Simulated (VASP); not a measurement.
The system is BeSiSb2.

```
CELL_PARAMETERS angstrom
1.95686 1.12979 6.39107
-1.95686 1.12979 6.39107
0.00000 -2.25958 6.39107
ATOMIC_POSITIONS crystal
Be 0.00000 0.00000 0.00000
Si 0.50000 0.50000 0.50000
Sb 0.37500 0.37500 0.37500
Sb 0.87500 0.87500 0.87500
```

- Program: VASP 6.6.1
- Task: relaxation of cell and atoms
- Functional: PBE
- Potentials or basis: VASP PAW PBE potentials, release 64 (Be, Si, Sb)
- Cutoff: 600 eV
- k mesh: 8 × 8 × 8
- Occupations: fermi-dirac, width 0.02 eV
- Spin: no spin polarisation

At the start: pressure 16.6 GPa; volume 21.19 Å³/atom.

Q: Where does the relaxation end?

A: Over 15 steps the energy falls by 312.9 meV/atom and the volume is 25.04 Å³/atom (+18.1 %); space group R3m (No. 160, to 0.05 Å).

The path:
| step | energy change (eV) | largest force (eV/Å) | pressure (GPa) | volume (Å³) |
| --- | --- | --- | --- | --- |
| 1 | 0.0000 | 2.9815 | 16.60 | 84.78 |
| 2 | -0.9060 | 0.6495 | -5.42 | 114.68 |
| 3 | -1.0923 | 0.7746 | -1.33 | 104.20 |
| 4 | -1.0921 | 0.7909 | -1.11 | 103.79 |
| 5 | -1.1831 | 0.5661 | -0.64 | 102.16 |
| 6 | -1.2326 | 0.4405 | 0.26 | 99.65 |
| 7 | -1.2335 | 0.4006 | 0.13 | 99.96 |
| 8 | -1.2456 | 0.1334 | 0.11 | 99.92 |
| 9 | -1.2460 | 0.1420 | 0.10 | 99.92 |
| 10 | -1.2504 | 0.0725 | -0.01 | 100.18 |
| 11 | -1.2514 | 0.0175 | -0.10 | 100.38 |
| 12 | -1.2514 | 0.0190 | -0.10 | 100.37 |
| 13 | -1.2515 | 0.0148 | 0.06 | 100.09 |
| 14 | -1.2515 | 0.0139 | 0.03 | 100.15 |
| 15 | -1.2516 | 0.0036 | 0.01 | 100.16 |

Final structure:
```yaml
crystal:
  lattice:
    - [2.07004, 1.19514, 6.74764]
    - [-2.07004, 1.19514, 6.74764]
    - [0.00000, -2.39028, 6.74764]
  atoms:
    - { symbol: Be, position: [0.00738, 0.00738, 0.00738] }
    - { symbol: Si, position: [0.49321, 0.49321, 0.49321] }
    - { symbol: Sb, position: [0.36582, 0.36582, 0.36582] }
    - { symbol: Sb, position: [0.88359, 0.88359, 0.88359] }
```

Caveat: the volume moved by over 15 % at a fixed basis, so the end points are rough.

The PBE cell relaxation behind this (4 atoms in its input) needed 34 min (wall time) on one MPI rank of AMD EPYC 7R43 (Zen 3). The command was `mpirun -np 1 vasp_std > vasp.out`. The host was shared with other jobs, which can slow a run.
